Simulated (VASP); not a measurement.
# HfTiTe2S2 in VASP: single point with PBE+D3(BJ)

Aim: the single point of HfTiTe2S2 with PBE+D3(BJ).

Everything below comes from runs of VASP 6.6.1. Logs are shortened: lines on timing, memory, paths and dates and some standing lists are left out, and cuts for length are marked.

## Step 1: The cell of the first run

The cell holds a slab with vacuum, 6 atoms: a = 3.653 Å, b = 3.653 Å, c = 23.995 Å, α = 90.00°, β = 90.00°, γ = 120.00°.

## Step 2: Single point, PBE+D3(BJ) (layers slid over each other)

INCAR

```
PREC     = Accurate       # precision mode
ENCUT    = 400            # plane-wave cutoff, eV
EDIFF    = 1E-6           # SCF threshold, eV
ISMEAR   = 0              # smearing method
SIGMA    = 0.05           # smearing width, eV
LREAL    = F              # projectors in reciprocal space
LASPH    = T              # aspherical terms in the spheres
NELM     = 120            # most SCF steps
ALGO     = Normal         # electronic algorithm
ISIF     = 2              # what is computed and relaxed
LWAVE    = F              # write WAVECAR
LCHARG   = F              # write CHGCAR
LDIPOL   = T            
IDIPOL   = 3            
DIPOL    = 0.5 0.5 0.406
GGA      = PE             # functional
IVDW     = 12             # dispersion correction
NBANDS   = 32             # bands
GGA_COMPAT= F            
NELMDL   = -8
```

KPOINTS

```
regular mesh
0
Gamma
  9 9 1
```

POSCAR

```
HfTiTe2S2
1.0
    3.6527202394      0.0000000000      0.0000000000
   -1.8263601197      3.1633485202      0.0000000000
    0.0000000000      0.0000000000     23.9947258094
Ti Te Hf S
1 2 1 2
Direct
    0.0000000000      0.0000000000      0.2622203782
    0.3333333333      0.6666666667      0.3368995427
    0.3333333333      0.6666666667      0.1875412137
   -0.3333333333      0.6666666667      0.5492569111
    0.0000000000      1.3333333333      0.6099142756
    0.3333333333      1.0000000000      0.4885995467
```

Potentials or basis: VASP PAW PBE potentials, release 64 (Ti_sv, Te, Hf_pv, S).

Started as:

```bash
> cat potpaw_PBE.64/Ti_sv/POTCAR potpaw_PBE.64/Te/POTCAR potpaw_PBE.64/Hf_pv/POTCAR potpaw_PBE.64/S/POTCAR > POTCAR
> mpirun -np 1 vasp_std > vasp.out
```

OUTCAR:

```text
PREC = Accurate
   ENCUT = 400
   EDIFF = 1E-6
   ISMEAR = 0
   LREAL = F
   LASPH = T
   NELM = 120
   ISIF = 2
   GGA = PE
   IVDW = 12
   NELMDL = -8
 IVDW          = 12

 ion  position               nearest neighbor table
   1  0.000  0.000  0.262-   3 2.77   2 2.77   3 2.77   2 2.77   3 2.77   2 2.77
   2  0.333  0.667  0.337-   1 2.77   1 2.77   1 2.77   3 3.58
   3  0.333  0.667  0.188-   1 2.77   1 2.77   1 2.77   2 3.58
   4  0.667  0.667  0.549-   6 2.56   6 2.56   6 2.56   5 2.56   5 2.56   5 2.56
   5  0.000  0.333  0.610-   4 2.56   4 2.56   4 2.56
   6  0.333  0.000  0.489-   4 2.56   4 2.56   4 2.56

  LATTYP: Found a hexagonal cell.
 ALAT       =     3.6527202394
 C/A-ratio  =     6.5690017950

  Lattice vectors:

 A1 = (   3.6527202394,   0.0000000000,   0.0000000000)
 A2 = (  -1.8263601197,   3.1633485202,   0.0000000000)
 A3 = (   0.0000000000,   0.0000000000,  23.9947258094)

Analysis of symmetry for initial positions (statically):
=====================================================================
 Subroutine PRICEL returns:
 Original cell was already a primitive cell.

 Routine SETGRP: Setting up the symmetry group for a
 hexagonal supercell.

 Subroutine GETGRP returns: Found  1 space group operations
 (whereof  1 operations were pure point group operations)
 out of a pool of 24 trial point group operations.

The static configuration has the point symmetry C_1 .

Analysis of symmetry for dynamics (positions and initial velocities):
=====================================================================
 Subroutine PRICEL returns:
 Original cell was already a primitive cell.

 Routine SETGRP: Setting up the symmetry group for a
 hexagonal supercell.

 Subroutine GETGRP returns: Found  1 space group operations
 (whereof  1 operations were pure point group operations)
 out of a pool of 24 trial point group operations.

The dynamic configuration has the point symmetry C_1 .

 Subroutine INISYM returns: Found  1 space group operations
 (whereof  1 operations are pure point group operations),
 and found     1 'primitive' translations

----------------------------------------------------------------------------------------

                                     Primitive cell

  volume of cell :     277.2549

  direct lattice vectors                    reciprocal lattice vectors
     3.652720239  0.000000000  0.000000000     0.273768571  0.158060358  0.000000000
    -1.826360120  3.163348520  0.000000000     0.000000000  0.316120716  0.000000000
     0.000000000  0.000000000 23.994725809     0.000000000  0.000000000  0.041675825
[... 104 lines left out ...]
   NUPDOWN=      -1.0000    fix difference up-down
   EMIN   =  10.00;   EMAX   =-10.00  energy-range for DOS
   EFERMI =   0.00;   METHOD = LEGACY
   ISMEAR =     0;   SIGMA  =   0.05  broadening in eV -4-tet -1-fermi 0-gaus
   EFERMI_NEDOS =   21; number of points for ismear=-14 and -15
   IALGO  =     38    algorithm
   IMIX   =      4    mixing-type and parameters
     AMIX     =   0.40;   BMIX     =  1.00
     AMIX_MAG =   1.60;   BMIX_MAG =  1.00
  volume/ion in A,a.u.               =      46.21       311.83
  Fermi-wavevector in a.u.,A,eV,Ry     =   0.899569  1.699938 11.010160  0.809224
  Thomas-Fermi vector in A             =   2.022419
   LORBIT       =      0    0 simple, 1 ext, 2 COOP (PROOUT), +10 PAW based schemes
   GGA     = PE    functional components
   LHFCALC =     F    Hartree Fock is set to
   AEXX    =    0.0000 exact exchange contribution
   IVDW    =    12    specifies the selected vdW correction
   LEPSILON=     F    determine dielectric tensor
   LRPA    =     F    only Hartree local field effects (RPA)
 non-spin polarized calculation
 Gauss-broadening in eV      SIGMA  =   0.05
  energy-cutoff  :      400.00
  volume of cell :      277.25
 maximum number of plane-waves:      5088
   NGX = 11   NGY = 11   NGZ = 79

 dipolmoment           0.000000      0.000000     -0.008116 electrons x Angstroem

 number of electron      45.9999990 magnetization

 dipolmoment           0.000000      0.000000      0.009856 electrons x Angstroem

 Free energy of the ion-electron system (eV)
  ---------------------------------------------------
  ext. energy  EPLUGINS =         0.00000000
  ---------------------------------------------------
  free energy    TOTEN  =       -38.74776764 eV

  energy without entropy =      -38.74557885  energy(sigma->0) =      -38.74667325

 E-fermi :   0.4634     XC(G=0):  -5.6811

 val. band max:        0.2890602612   @ k =  -0.1111   0.1111   0.0000
 cond. band min:       0.4772061442   @ k =  -0.4444   0.4444   0.0000
 fundamental gap:      0.1881458830
 Fermi energy:         0.4634010609

 k-point     1 :       0.0000    0.0000    0.0000
  band No.  band energies     occupation
      1     -56.5714      2.00000
      2     -32.8658      2.00000
      3     -32.8624      2.00000
      4     -32.7600      2.00000
      5     -31.3238      2.00000
      6     -31.2191      2.00000
[... 829 lines left out ...]
     31       3.7556      0.00000
     32       4.8615      0.00000

 [... further k-points ...]

------------------------ aborting loop because EDIFF is reached ----------------------------------------

 vacuum level on the upper side and lower side of the slab       (xc-potential included)        -0.105        -0.200

 Edisp (eV)   -2.00389

 E8    (eV) :    -0.9276

  FORCE on cell =-STRESS in cart. coord.  units (eV):
  Direction    XX          YY          ZZ          XY          YZ          ZX
  --------------------------------------------------------------------------------------
  -------------------------------------------------------------------------------------
  Total      -0.93576    -0.91582    -0.80220    -0.02350     0.10950    -0.04762
  in kB      -5.40748    -5.29224    -4.63571    -0.13580     0.63279    -0.27519
  external pressure =       -5.11 kB  Pullay stress =        0.00 kB

 VOLUME and BASIS-vectors are now :
 -----------------------------------------------------------------------------
  energy-cutoff  :      400.00
  volume of cell :      277.25
      direct lattice vectors                 reciprocal lattice vectors
     3.652720239  0.000000000  0.000000000     0.273768571  0.158060358  0.000000000
    -1.826360120  3.163348520  0.000000000     0.000000000  0.316120716  0.000000000
     0.000000000  0.000000000 23.994725809     0.000000000  0.000000000  0.041675825

 POSITION                                       TOTAL-FORCE (eV/Angst)
 -----------------------------------------------------------------------------------
      0.00000      0.00000      6.29191         0.005502     -0.004515      0.064379
     -0.00000      2.10890      8.08381         0.005170     -0.022390      0.188115
     -0.00000      2.10890      4.50000        -0.001872      0.002779     -0.157623
      1.21757      2.10890     13.17927         0.006527     -0.002854     -0.013996
     -0.60879      1.05445     14.63473        -0.007418      0.009312     -0.261343
      1.21757      0.00000     11.72381        -0.007908      0.017667      0.180468
 -----------------------------------------------------------------------------------
    total drift:                                0.000067      0.000089     -0.001336

  FREE ENERGIE OF THE ION-ELECTRON SYSTEM (eV)
  ---------------------------------------------------
  free  energy   TOTEN  =       -40.7516575269 eV

  energy  without entropy=      -40.7494687386  energy(sigma->0) =      -40.75056313

 vacuum level on the upper side and lower side of the slab         5.661         5.574
```

stdout:

```text
POSCAR found type information on POSCAR TiTeHfS
 POSCAR found :  4 types and       6 ions
 scaLAPACK will be used
 LDA part: xc-table for (Slater+PW92), standard interpolation
 POSCAR, INCAR and KPOINTS ok, starting setup
 FFT: planning ... GRIDC
 FFT: planning ... GRID_SOFT
 FFT: planning ... GRID
 WAVECAR not read
 entering main loop
```

Run time: 24 min. Hardware: 1 thread of Intel Xeon 8259CL, shared host; peak memory 0.47 GiB.

Results:

```
Free energy                : -40.7517 eV
Largest force              : 0.262 eV/Å
Band gap on the k mesh     : zero (bands 23 and 24 overlap by 0.02 eV)
Dispersion energy per atom : -0.334 eV
```

Forces on the atoms (eV/Å):
```
Ti   0.006 -0.005  0.064
Te   0.005 -0.022  0.188
Te  -0.002  0.003 -0.158
Hf   0.007 -0.003 -0.014
S   -0.007  0.009 -0.261
S   -0.008  0.018  0.180
```

Caveat: the cell differs from its parent crystal (layers slid over each other); spin-orbit coupling is left out, which moves the levels of the heavy elements.
